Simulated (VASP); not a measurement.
# Al2Zn (P-3m1) in VASP: notebook

The runs below take Al2Zn through single point, with LDA.

All numbers are computed with VASP 6.6.1; they aren't measurements. Logs are shortened: lines on timing, memory, paths and dates and some standing lists are left out, and cuts for length are marked.

## 1. The cell of the first run

It takes space group P-3m1 (No. 164, trigonal). Conventional cell: a = 2.614 Å, b = 2.614 Å, c = 7.054 Å, α = 90.00°, β = 90.00°, γ = 120.00°. Al (site symmetry 3m) has 9 Al at 2.61 to 2.85 Å and 3 Zn at 2.76 Å within 3.4 Å. Within 3.4 Å of Zn (site symmetry -3m) lie 6 Zn at 2.61 Å and 6 Al at 2.76 Å.

## 2. Single point, LDA (13.91 Å³/atom)

The input, INCAR:

```
PREC = Accurate
ENCUT = 520
EDIFF = 1E-6
ISMEAR = 0
SIGMA = 0.15
LREAL = F
LASPH = T
NELM = 80
ALGO = Fast
ISIF = 2
LWAVE = F
LCHARG = F
GGA = CA
NBANDS = 16
```

The input, KPOINTS:

```
Automatic mesh
0
Gamma
  18 18 8
```

The input, POSCAR:

```
Al2Zn
1.0
    2.6135000835      0.0000000000      0.0000000000
   -1.3067500417      2.2633574652      0.0000000000
    0.0000000000      0.0000000000      7.0540980755
Al Zn
2 1
Direct
    0.3333333333      0.6666666667      0.3282219152
    0.6666666667      0.3333333333      0.6717780848
    0.0000000000      0.0000000000      0.0000000000
```

Potentials or basis: VASP PAW LDA potentials, release 64 (Al, Zn).

Run with:

```
> cat potpaw_LDA.64/Al/POTCAR potpaw_LDA.64/Zn/POTCAR > POTCAR
> mpirun -np 1 vasp_std > vasp.out
```

OUTCAR:

```text
PREC = Accurate
   ENCUT = 520
   EDIFF = 1E-6
   ISMEAR = 0
   LREAL = F
   LASPH = T
   NELM = 80
   ISIF = 2
   GGA = CA

 ion  position               nearest neighbor table
   1  0.333  0.667  0.328-   3 2.76   3 2.76   3 2.76   2 2.85   2 2.85   2 2.85
   2  0.667  0.333  0.672-   3 2.76   3 2.76   3 2.76   1 2.85   1 2.85   1 2.85
   3  0.000  0.000  0.000-   1 2.76   2 2.76   2 2.76   1 2.76   2 2.76   1 2.76

  LATTYP: Found a hexagonal cell.
 ALAT       =     2.6135000835
 C/A-ratio  =     2.6991000000

  Lattice vectors:

 A1 = (   2.6135000835,   0.0000000000,   0.0000000000)
 A2 = (  -1.3067500417,   2.2633574652,   0.0000000000)
 A3 = (   0.0000000000,   0.0000000000,   7.0540980755)

Analysis of symmetry for initial positions (statically):
=====================================================================
 Subroutine PRICEL returns:
 Original cell was already a primitive cell.

 Routine SETGRP: Setting up the symmetry group for a
 hexagonal supercell.

 Subroutine GETGRP returns: Found 12 space group operations
 (whereof 12 operations were pure point group operations)
 out of a pool of 24 trial point group operations.

The static configuration has the point symmetry D_3d.

Analysis of symmetry for dynamics (positions and initial velocities):
=====================================================================
 Subroutine PRICEL returns:
 Original cell was already a primitive cell.

 Routine SETGRP: Setting up the symmetry group for a
 hexagonal supercell.

 Subroutine GETGRP returns: Found 12 space group operations
 (whereof 12 operations were pure point group operations)
 out of a pool of 24 trial point group operations.

The dynamic configuration has the point symmetry D_3d.

 Subroutine INISYM returns: Found 12 space group operations
 (whereof 12 operations are pure point group operations),
 and found     1 'primitive' translations

----------------------------------------------------------------------------------------

                                     Primitive cell

  volume of cell :      41.7270

  direct lattice vectors                    reciprocal lattice vectors
[... 81 lines left out ...]
   ISTART =      0    job   : 0-new  1-cont  2-samecut
   ICHARG =      2    charge: 1-file 2-atom 10-const
   ISPIN  =      1    spin polarized calculation?
   LNONCOLLINEAR =      F non collinear calculations
   LSORBIT =      F    spin-orbit coupling
   LASPH  =      T    aspherical Exc in radial PAW
   ENCUT  =  520.0 eV  38.22 Ry    6.18 a.u.   4.86  4.86 13.12*2*pi/ulx,y,z
   NELM   =     80;   NELMIN=  2; NELMDL= -5     # of ELM steps
   EDIFF  = 0.1E-05   stopping-criterion for ELM
   LREAL  =      F    real-space projection
   EDIFFG = 0.1E-04   stopping-criterion for IOM
   NSW    =      0    number of steps for IOM
   IBRION =     -1    ionic relax: 0-MD 1-quasi-New 2-CG
   NFREE  =      0    steps in history (QN), initial steepest desc. (CG)
   ISIF   =      2    stress and relaxation
   ISYM   =      2    0-nonsym 1-usesym 2-fastsym
   POTIM  = 0.5000    time-step for ionic-motion
   TEBEG  =    0.0;   TEEND  =   0.0 temperature during run
   PSTRESS=    0.0 pullay stress
   NELECT =      18.0000    total number of electrons
   NUPDOWN=      -1.0000    fix difference up-down
   EMIN   =  10.00;   EMAX   =-10.00  energy-range for DOS
   EFERMI =   0.00;   METHOD = LEGACY
   ISMEAR =     0;   SIGMA  =   0.15  broadening in eV -4-tet -1-fermi 0-gaus
   EFERMI_NEDOS =   21; number of points for ismear=-14 and -15
   IALGO  =     68    algorithm
   IMIX   =      4    mixing-type and parameters
     AMIX     =   0.40;   BMIX     =  1.00
     AMIX_MAG =   1.60;   BMIX_MAG =  1.00
  volume/ion in A,a.u.               =      13.91        93.86
  Fermi-wavevector in a.u.,A,eV,Ry     =   1.236972  2.337539 20.818278  1.530100
  Thomas-Fermi vector in A             =   2.371559
   LORBIT       =      0    0 simple, 1 ext, 2 COOP (PROOUT), +10 PAW based schemes
   GGA     = CA    functional components
   LHFCALC =     F    Hartree Fock is set to
   AEXX    =    0.0000 exact exchange contribution
   IVDW    =     0    specifies the selected vdW correction
   LEPSILON=     F    determine dielectric tensor
   LRPA    =     F    only Hartree local field effects (RPA)
 non-spin polarized calculation
 RMM-DIIS sequential band-by-band and
 Gauss-broadening in eV      SIGMA  =   0.15
  energy-cutoff  :      520.00
  volume of cell :       41.73
 maximum number of plane-waves:      1146
   NGX =  9   NGY =  9   NGZ = 27

 number of electron      17.9999989 magnetization

 Free energy of the ion-electron system (eV)
  ---------------------------------------------------
  ext. energy  EPLUGINS =         0.00000000
  ---------------------------------------------------
  free energy    TOTEN  =       -10.00168737 eV

  energy without entropy =       -9.99026121  energy(sigma->0) =       -9.99597429

 E-fermi :   7.6944     XC(G=0): -11.4460

 val. band max:        7.6905431740   @ k =  -0.1667   0.5000   0.3750
 cond. band min:       7.6979348320   @ k =   0.4444   0.1111   0.1250
 fundamental gap:      0.0073916579
 Fermi energy:         7.6944261336

 k-point     1 :       0.0000    0.0000    0.0000
  band No.  band energies     occupation
      1      -4.3064      2.00000
      2      -1.6896      2.00000
      3      -1.4727      2.00000
      4      -0.4072      2.00000
      5      -0.4072      2.00000
      6      -0.2356      2.00000
[... 433 lines left out ...]
      3      -0.2805      2.00000
      4      -0.1272      2.00000
      5       0.2129      2.00000
      6       1.9208      2.00000
[... 8 lines left out ...]
     15      15.2975      0.00000
     16      16.2665      0.00000

 [... further k-points ...]
[... 5 lines left out ...]
  --------------------------------------------------------------------------------------
  -------------------------------------------------------------------------------------
  Total        3.9168951      3.9168951      0.7527432      0.0000000      0.0000000      0.0000000
  in kB      150.3956783    150.3956783     28.9028244      0.0000000      0.0000000      0.0000000
  external PRESSURE =     109.8980603 kB  Pullay stress =       0.0000000 kB

 VOLUME and BASIS-vectors are now :
 -----------------------------------------------------------------------------
  energy-cutoff  :      520.00
  volume of cell :       41.73
      direct lattice vectors                 reciprocal lattice vectors
     2.613500083  0.000000000  0.000000000     0.382628647  0.220910752  0.000000000
    -1.306750042  2.263357465  0.000000000     0.000000000  0.441821504  0.000000000
     0.000000000  0.000000000  7.054098075     0.000000000  0.000000000  0.141761567

 POSITION                                       TOTAL-FORCE (eV/Angst)
 -----------------------------------------------------------------------------------
     -0.00000      1.50890      2.31531        -0.000000     -0.000000      0.064836
      1.30675      0.75445      4.73879         0.000000      0.000000     -0.064836
      0.00000      0.00000      0.00000         0.000000      0.000000      0.000000
 -----------------------------------------------------------------------------------
    total drift:                               -0.000000      0.000000     -0.000000

  FREE ENERGIE OF THE ION-ELECTRON SYSTEM (eV)
  ---------------------------------------------------
  free  energy   TOTEN  =       -10.0016873702 eV

  energy  without entropy=       -9.9902612099  energy(sigma->0) =       -9.99597429
```

OSZICAR:

```text
N       E                     dE             d eps       ncg     rms          rms(c)
DAV:   1     0.570664113056E+02    0.57066E+02   -0.83778E+03  8528   0.128E+03
DAV:   2    -0.851352473732E+01   -0.65580E+02   -0.61777E+02  9200   0.224E+02
DAV:   3    -0.109155065164E+02   -0.24020E+01   -0.23846E+01 11200   0.423E+01
DAV:   4    -0.109386285116E+02   -0.23122E-01   -0.23118E-01 10152   0.386E+00
DAV:   5    -0.109390203781E+02   -0.39187E-03   -0.39186E-03 11448   0.537E-01    0.496E+00
RMM:   6    -0.101575379578E+02    0.78148E+00   -0.27066E+00 10554   0.171E+01    0.512E+00
RMM:   7    -0.100267543278E+02    0.13078E+00   -0.32745E-01 10487   0.742E+00    0.208E+00
RMM:   8    -0.100037259310E+02    0.23028E-01   -0.16933E-02 11074   0.133E+00    0.546E-01
RMM:   9    -0.100017316112E+02    0.19943E-02   -0.21370E-03 11283   0.356E-01    0.130E-01
RMM:  10    -0.100017119641E+02    0.19647E-04   -0.35401E-04 11232   0.143E-01    0.868E-02
RMM:  11    -0.100016898793E+02    0.22085E-04   -0.80224E-05 11130   0.712E-02    0.162E-02
RMM:  12    -0.100016868413E+02    0.30379E-05   -0.28128E-05 10639   0.407E-02    0.183E-02
RMM:  13    -0.100016873702E+02   -0.52887E-06   -0.73326E-06 10298   0.218E-02
   1 F= -.10001687E+02 E0= -.99959743E+01  d E =-.114262E-01
```

stdout:

```text
POSCAR found type information on POSCAR AlZn
 POSCAR found :  2 types and       3 ions
 scaLAPACK will be used
 LDA part: xc-table for (Slater(with rela. corr.)+CA(PZ))
 , standard interpolation
 POSCAR, INCAR and KPOINTS ok, starting setup
 FFT: planning ... GRIDC
 FFT: planning ... GRID_SOFT
 FFT: planning ... GRID
 WAVECAR not read
 entering main loop
```

Run time: 68 s. Hardware: 1 thread of AMD EPYC 9R45 (Zen 5), shared host; peak memory 0.24 GiB.

Results:

```
Free energy            : -10.0017 eV
Pressure               : 11.0 GPa
Largest force          : 0.065 eV/Å
Band gap on the k mesh : zero (bands 9 and 10 overlap by 3.08 eV)
```

Forces in eV/Å, atoms in the order of the input:
```
Al   0.000  0.000  0.065
Al   0.000  0.000 -0.065
Zn   0.000  0.000  0.000
```

Caveat: the stress differs along the axes, from 3 to 15 GPa.

## 3. Single point, LDA (13.91 Å³/atom)

The input, INCAR:

```
SYSTEM = Al2Zn
PREC     = Accurate       ! precision mode
ENCUT    = 520            ! plane-wave cutoff, eV
EDIFF    = 1E-7           ! SCF threshold, eV
ISMEAR   = 0              ! smearing method
SIGMA    = 0.15           ! smearing width, eV
LREAL    = .False.        ! projectors in reciprocal space
LASPH    = .True.         ! aspherical terms in the spheres
NELM     = 60             ! most SCF steps
ALGO     = Fast           ! electronic algorithm
ISIF     = 2              ! what is computed and relaxed
LWAVE    = .False.        ! write WAVECAR
LCHARG   = .False.        ! write CHGCAR
GGA      = CA             ! functional
NBANDS   = 16             ! bands
```

The input, KPOINTS:

```
regular mesh
0
Gamma
  18 18 8
  0 0 0
```

The input, POSCAR:

```
Al2Zn
1.0
    2.7769496408      0.0000000000      0.0000000000
   -1.3884748204      2.4049089340      0.0000000000
    0.0000000000      0.0000000000      6.2481366918
Al Zn
2 1
Direct
    0.3333333333      0.6666666667      0.3282219152
    0.6666666667      0.3333333333      0.6717780848
    0.0000000000      0.0000000000      0.0000000000
```

Potentials or basis: VASP PAW LDA potentials, release 64 (Al, Zn).

Run with:

```
> cat potpaw_LDA.64/Al/POTCAR potpaw_LDA.64/Zn/POTCAR > POTCAR
> mpirun -np 1 vasp_std > vasp.out
```

It took 94 s on 1 thread of AMD EPYC 9R45 (Zen 5), shared host; peak memory 0.25 GiB.

The run converged. Its results:

```yaml
Free_energy: -10.0745 eV
Pressure: 9.9 GPa
Largest_force: 0.009 eV/Å
Band_gap_on_the_k_mesh: zero (bands 9 and 10 overlap by 4.92 eV)
```

Forces on the atoms (eV/Å):
```
Al   0.000  0.000  0.009
Al   0.000  0.000 -0.009
Zn   0.000  0.000  0.000
```

Stress tensor (GPa, compression positive):
```
 8.50  0.00  0.00
 0.00  8.50  0.00
 0.00  0.00 12.61
```

Levels at points of the mesh, in eV from the Fermi level:
| k point | band 7 | band 8 | band 9 | band 10 | band 11 | band 12 |
| --- | --- | --- | --- | --- | --- | --- |
| (0.00, 0.00, 0.00) | -7.86 | -7.57 | 2.54 | 3.66 | 11.17 | 11.17 |
| (0.50, 0.00, 0.00) | -5.15 | -2.76 | -1.97 | -1.31 | -0.46 | 5.80 |
| (0.00, 0.00, 0.50) | -7.86 | -4.11 | -2.47 | 9.80 | 11.57 | 11.57 |
| (0.50, 0.00, 0.50) | -4.60 | -4.44 | -3.69 | 1.81 | 3.01 | 3.06 |

Caveat: the cell stands under pressure.
